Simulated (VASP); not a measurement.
# Ca (Immm) in VASP: single point with PBEsol

Aim: the single point of Ca with PBEsol.

Program: VASP 6.6.1. These are calculated values, not measurements. Logs are shortened: lines on timing, memory, paths and dates and some standing lists are left out, and cuts for length are marked.

## (1) The cell of the first run

The structure is orthorhombic, space group Immm (No. 71). The conventional cell has a = 4.203 Å, b = 4.256 Å, c = 4.891 Å, α = 90.00°, β = 90.00°, γ = 90.00°. Ca (site symmetry mmm) has 14 Ca at 3.86 to 4.89 Å within 5.1 Å.

## (2) Single point, PBEsol

Input file INCAR:

```
PREC     = Accurate       # precision mode
ENCUT    = 500            # plane-wave cutoff, eV
EDIFF    = 1E-6           # SCF threshold, eV
ISMEAR   = 0              # smearing method
SIGMA    = 0.15           # smearing width, eV
LREAL    = False          # projectors in reciprocal space
LASPH    = True           # aspherical terms in the spheres
NELM     = 120            # most SCF steps
ALGO     = Normal         # electronic algorithm
ISIF     = 2              # what is computed and relaxed
LWAVE    = False          # write WAVECAR
LCHARG   = False          # write CHGCAR
GGA      = PS             # functional
NBANDS   = 11             # bands
GGA_COMPAT= False
```

Input file KPOINTS:

```
regular mesh
0
Gamma
  16 16 16
```

Input file POSCAR:

```
Ca
1.0
   -2.1279347719      2.1017318100      2.4453524600
    2.1279347719     -2.1017318100      2.4453524600
    2.1279347719      2.1017318100     -2.4453524600
Ca
1
Direct
    0.5000000000      0.5000000000      0.0000000000
```

Potentials or basis: VASP PAW PBE potentials, release 64 (Ca_sv).

On the command line:

```sh
cat potpaw_PBE.64/Ca_sv/POTCAR > POTCAR
mpirun -np 1 vasp_std > vasp.out
```

OUTCAR:

```text
PREC = Accurate
   ENCUT = 500
   EDIFF = 1E-6
   ISMEAR = 0
   LREAL = False
   LASPH = True
   NELM = 120
   ISIF = 2
   GGA = PS

 ion  position               nearest neighbor table
   1  0.500  0.500  0.000-

  LATTYP: Found a body centered orthorhombic cell.
 ALAT       =     4.2034636200
 B/A-ratio  =     1.0124673195
 C/A-ratio  =     1.1634940521

  Lattice vectors:

 A1 = (   2.1279347719,  -2.1017318100,  -2.4453524600)
 A2 = (  -2.1279347719,   2.1017318100,  -2.4453524600)
 A3 = (   2.1279347719,   2.1017318100,   2.4453524600)

Analysis of symmetry for initial positions (statically):
=====================================================================
 Subroutine PRICEL returns:
 Original cell was already a primitive cell.

 Routine SETGRP: Setting up the symmetry group for a
 body centered orthorhombic supercell.

 Subroutine GETGRP returns: Found  8 space group operations
 (whereof  8 operations were pure point group operations)
 out of a pool of  8 trial point group operations.

The static configuration has the point symmetry D_2h.

Analysis of symmetry for dynamics (positions and initial velocities):
=====================================================================
 Subroutine PRICEL returns:
 Original cell was already a primitive cell.

 Routine SETGRP: Setting up the symmetry group for a
 body centered orthorhombic supercell.

 Subroutine GETGRP returns: Found  8 space group operations
 (whereof  8 operations were pure point group operations)
 out of a pool of  8 trial point group operations.

The dynamic configuration has the point symmetry D_2h.

 Subroutine INISYM returns: Found  8 space group operations
 (whereof  8 operations are pure point group operations),
 and found     1 'primitive' translations

----------------------------------------------------------------------------------------

                                     Primitive cell

  volume of cell :      43.7459

  direct lattice vectors                    reciprocal lattice vectors
    -2.127934772  2.101731810  2.445352460     0.000000000  0.237899050  0.204469502
     2.127934772 -2.101731810  2.445352460     0.234969608  0.000000000  0.204469502
     2.127934772  2.101731810 -2.445352460     0.234969608  0.237899050  0.000000000

  length of vectors
[... 85 lines left out ...]
   NFREE  =      0    steps in history (QN), initial steepest desc. (CG)
   ISIF   =      2    stress and relaxation
   ISYM   =      2    0-nonsym 1-usesym 2-fastsym
   POTIM  = 0.5000    time-step for ionic-motion
   TEBEG  =    0.0;   TEEND  =   0.0 temperature during run
   PSTRESS=    0.0 pullay stress
   NELECT =      10.0000    total number of electrons
   NUPDOWN=      -1.0000    fix difference up-down
   EMIN   =  10.00;   EMAX   =-10.00  energy-range for DOS
   EFERMI =   0.00;   METHOD = LEGACY
   ISMEAR =     0;   SIGMA  =   0.15  broadening in eV -4-tet -1-fermi 0-gaus
   EFERMI_NEDOS =   21; number of points for ismear=-14 and -15
   IALGO  =     38    algorithm
   IMIX   =      4    mixing-type and parameters
     AMIX     =   0.40;   BMIX     =  1.00
     AMIX_MAG =   1.60;   BMIX_MAG =  1.00
  volume/ion in A,a.u.               =      43.75       295.21
  Fermi-wavevector in a.u.,A,eV,Ry     =   1.000989  1.891594 13.632741  1.001978
  Thomas-Fermi vector in A             =   2.133381
   LORBIT       =      0    0 simple, 1 ext, 2 COOP (PROOUT), +10 PAW based schemes
   GGA     = PS    functional components
   LHFCALC =     F    Hartree Fock is set to
   AEXX    =    0.0000 exact exchange contribution
   IVDW    =     0    specifies the selected vdW correction
   LEPSILON=     F    determine dielectric tensor
   LRPA    =     F    only Hartree local field effects (RPA)
 non-spin polarized calculation
 Gauss-broadening in eV      SIGMA  =   0.15
  energy-cutoff  :      500.00
  volume of cell :       43.75
 maximum number of plane-waves:      1137
   NGX = 15   NGY = 15   NGZ = 15

 number of electron      10.0000000 magnetization

 number of electron       9.9999999 magnetization

 Free energy of the ion-electron system (eV)
  ---------------------------------------------------
  ext. energy  EPLUGINS =         0.00000000
  ---------------------------------------------------
  free energy    TOTEN  =        -2.11856153 eV

  energy without entropy =       -2.10316046  energy(sigma->0) =       -2.11086099

 E-fermi :   1.7790     XC(G=0):  -7.6967

 val. band max:        1.7781723918   @ k =   0.4375   0.1250   0.0625
 cond. band min:       1.7805449447   @ k =  -0.4375  -0.3125   0.1250
 fundamental gap:      0.0023725529
 Fermi energy:         1.7789615877

 k-point     1 :       0.0000    0.0000    0.0000
  band No.  band energies     occupation
      1     -40.1778      2.00000
      2     -21.1762      2.00000
      3     -21.1748      2.00000
      4     -21.1657      2.00000
      5      -2.2135      2.00000
      6       3.8699      0.00000
      7       3.9354      0.00000
      8       4.4630      0.00000
      9       4.6296      0.00000
     10       5.3031      0.00000
     11      11.0902      0.00000
[... 309 lines left out ...]
 k-point    24 :      -0.1250    0.0625   -0.0000
  band No.  band energies     occupation
      1     -40.1763      2.00000
      2     -21.1890      2.00000
      3     -21.1777      2.00000
      4     -21.1700      2.00000
      5      -1.9953      2.00000
      6       3.7662      0.00000
      7       3.9801      0.00000
      8       4.3931      0.00000
      9       4.6519      0.00000
     10       5.2106      0.00000
     11      11.2620      0.00000

 [... further k-points ...]

------------------------ aborting loop because EDIFF is reached ----------------------------------------

  FORCE on cell =-STRESS in cart. coord.  units (eV):
  Direction    XX          YY          ZZ          XY          YZ          ZX
  --------------------------------------------------------------------------------------
  -------------------------------------------------------------------------------------
  Total       -0.3728669     -0.3389117     -0.2728449      0.0000000      0.0000000      0.0000000
  in kB      -13.6561216    -12.4125251     -9.9928513      0.0000000      0.0000000      0.0000000
  external PRESSURE =     -12.0204993 kB  Pullay stress =       0.0000000 kB

 VOLUME and BASIS-vectors are now :
 -----------------------------------------------------------------------------
  energy-cutoff  :      500.00
  volume of cell :       43.75
      direct lattice vectors                 reciprocal lattice vectors
    -2.127934772  2.101731810  2.445352460     0.000000000  0.237899050  0.204469502
     2.127934772 -2.101731810  2.445352460     0.234969608  0.000000000  0.204469502
     2.127934772  2.101731810 -2.445352460     0.234969608  0.237899050  0.000000000

 POSITION                                       TOTAL-FORCE (eV/Angst)
 -----------------------------------------------------------------------------------
      0.00000      0.00000      2.44535         0.000000      0.000000     -0.000000
 -----------------------------------------------------------------------------------
    total drift:                                0.000000     -0.000000      0.000000

  FREE ENERGIE OF THE ION-ELECTRON SYSTEM (eV)
  ---------------------------------------------------
  free  energy   TOTEN  =        -2.1185615292 eV

  energy  without entropy=       -2.1031604598  energy(sigma->0) =       -2.11086099
```

OSZICAR:

```text
N       E                     dE             d eps       ncg     rms          rms(c)
DAV:   1     0.689308848804E+02    0.68931E+02   -0.52252E+03 13662   0.783E+02
DAV:   2     0.118116364851E+01   -0.67750E+02   -0.67132E+02 14873   0.215E+02
DAV:   3    -0.198486773070E+01   -0.31660E+01   -0.31357E+01 24556   0.390E+01
DAV:   4    -0.212327289437E+01   -0.13841E+00   -0.13803E+00 17235   0.483E+00
DAV:   5    -0.212449319589E+01   -0.12203E-02   -0.12202E-02 19457   0.554E-01    0.231E+00
DAV:   6    -0.212049870036E+01    0.39945E-02   -0.74494E-03 16969   0.101E+00    0.139E+00
DAV:   7    -0.211869406324E+01    0.18046E-02   -0.14346E-02 14378   0.145E+00    0.886E-02
DAV:   8    -0.211855263755E+01    0.14143E-03   -0.10135E-03 17133   0.276E-01    0.177E-02
DAV:   9    -0.211856085673E+01   -0.82192E-05   -0.74267E-05 17978   0.717E-02    0.529E-03
DAV:  10    -0.211856207850E+01   -0.12218E-05   -0.54685E-06 20255   0.209E-02    0.125E-03
DAV:  11    -0.211856152922E+01    0.54927E-06   -0.23927E-07  9372   0.562E-03
   1 F= -.21185615E+01 E0= -.21108610E+01  d E =-.154011E-01
```

stdout:

```text
POSCAR found type information on POSCAR Ca
 POSCAR found :  1 types and       1 ions
 scaLAPACK will be used
 -----------------------------------------------------------------------------
|                                                                             |
|                                                                             |
|     You enforced a specific xc type in the INCAR file but a different       |
|     I HOPE YOU KNOW WHAT YOU ARE DOING!                                     |
|                                                                             |
 -----------------------------------------------------------------------------

 LDA part: xc-table for (Slater+PW92), standard interpolation
 POSCAR, INCAR and KPOINTS ok, starting setup
 FFT: planning ... GRIDC
 FFT: planning ... GRID_SOFT
 FFT: planning ... GRID
 WAVECAR not read
 entering main loop
```

Run time: 3.2 min. Hardware: 1 thread of Intel Xeon 8481C, shared host; peak memory 0.39 GiB.

What came out:

* Free energy: -2.1186 eV
* Pressure: -1.2 GPa
* Band gap on the k mesh: zero (bands 5 and 6 overlap by 0.44 eV)

Stress tensor (GPa, compression positive):
```
-1.37  0.00  0.00
 0.00 -1.24  0.00
 0.00  0.00 -1.00
```

Caveat: the PAW data sets were made with another functional, which shifts forces and pressure a little.
